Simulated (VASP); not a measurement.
CeC: electric field gradients with PBEsol

The system is CeC.

```
Ce C
1.0
     0.00000    2.63023    2.63023
     2.63023    0.00000    2.63023
     2.63023    2.63023    0.00000
Ce C
1 1
Direct
  0.00000 0.00000 0.00000
  0.50000 0.50000 0.50000
```

| Property | Result |
| --- | --- |
| Program | VASP 6.6.1 |
| Task | electric field gradients |
| Functional | PBEsol |
| Potentials or basis | VASP PAW PBE potentials, release 64 (Ce, C) |
| Cutoff | 520 eV |
| k mesh | 12 × 12 × 12 |
| Occupations | fermi-dirac, width 0.03 eV |
| Spin | no spin polarisation |
| Dipole correction | no |
| Further INCAR settings | ALGO = Normal; EDIFF = 1e-08; NBANDS = 15 |

```json
{
 "Pressure": "-8.4 GPa",
 "Band gap on the k mesh": "zero (bands 8 and 9 overlap by 0.30 eV)",
 "Largest electric field gradient by atom": "under 0.05 V/Å² on every atom"
}
```

Levels at points of the mesh, in eV from the Fermi level:
| k point | band 5 | band 6 | band 7 | band 8 | band 9 | band 10 | band 11 | band 12 |
| --- | --- | --- | --- | --- | --- | --- | --- | --- |
| (0.00, 0.00, 0.00) | -8.97 | -0.56 | -0.56 | -0.56 | 0.25 | 0.86 | 0.86 | 0.86 |
| (0.50, 0.00, 0.00) | -6.70 | -3.16 | -1.70 | -1.70 | 0.46 | 0.51 | 0.51 | 0.79 |
| (0.50, 0.50, 0.00) | -8.84 | -0.50 | -0.25 | -0.25 | 0.46 | 0.56 | 0.66 | 0.70 |

It took 120 s on 1 thread of Intel Xeon 8481C (shared host), peak memory 0.2 GiB.

Caveat: the cell stands under tension; the PAW data sets were made with another functional, which shifts forces and pressure a little; spin-orbit coupling is left out, which moves the levels of the heavy elements; semilocal functionals describe open f shells poorly, which spoils levels, moments and volumes. Spin polarisation is off, so any magnetic state and its effect on volume and gap are missing.
